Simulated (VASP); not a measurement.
Input of a VASP 6.6.1 run:

Contents of INCAR:

```
SYSTEM = WS2F
  PREC = Accurate
  ENCUT = 600
  EDIFF = 1E-6
  ISMEAR = 0
  SIGMA = 0.15
  LREAL = .False.
  LASPH = .True.
  NELM = 120
  ALGO = Normal
  ISIF = 2
  LWAVE = .False.
  LCHARG = .False.
  GGA = PE
  NBANDS = 24
  GGA_COMPAT = .False.
```

KPOINTS

```
Automatic mesh
0
Gamma
  4 4 4
  0 0 0
```

Contents of POSCAR:

```
WS2F
1.0
    1.9574736316      1.1301479282      6.7123436773
   -1.9574736316      1.1301479282      6.7123436773
    0.0000000000     -2.2602958563      6.7123436773
W S F
1 2 1
Direct
    1.0071016487      1.0071016487      1.0071016487
    0.1098936400      0.1098936400      0.1098936400
    0.6434878024      0.6434878024      0.6434878024
    0.4895168889      0.4895168889      0.4895168889
```

Potentials or basis: VASP PAW PBE potentials, release 64 (W_sv, S, F).

The run is started by

```sh
$ cat potpaw_PBE.64/W_sv/POTCAR potpaw_PBE.64/S/POTCAR potpaw_PBE.64/F/POTCAR > POTCAR
$ mpirun -np 1 vasp_std > vasp.out
```

(1) What does it give for the band gap on the k mesh?

(2) Predict the pressure.

(3) Estimate the largest force.

## Answers

(1) zero (an odd number of electrons rules out a gap without spin polarisation).

(2) 0.1 GPa.

(3) 0.042 eV/Å.

Caveat: the k points lie up to 0.47 Å⁻¹ apart, too coarse for converged energies and pressures of a metal; spin-orbit coupling is left out, which moves the levels of the heavy elements; an odd number of electrons without spin polarisation forces a metal; a magnetic or distorted state may lie lower.

Run time: the PBE single point behind this (4 atoms in its input) took 2.4 min of wall time on one MPI rank of Intel Xeon (Emerald Rapids). The host was shared with other jobs, which can slow a run.
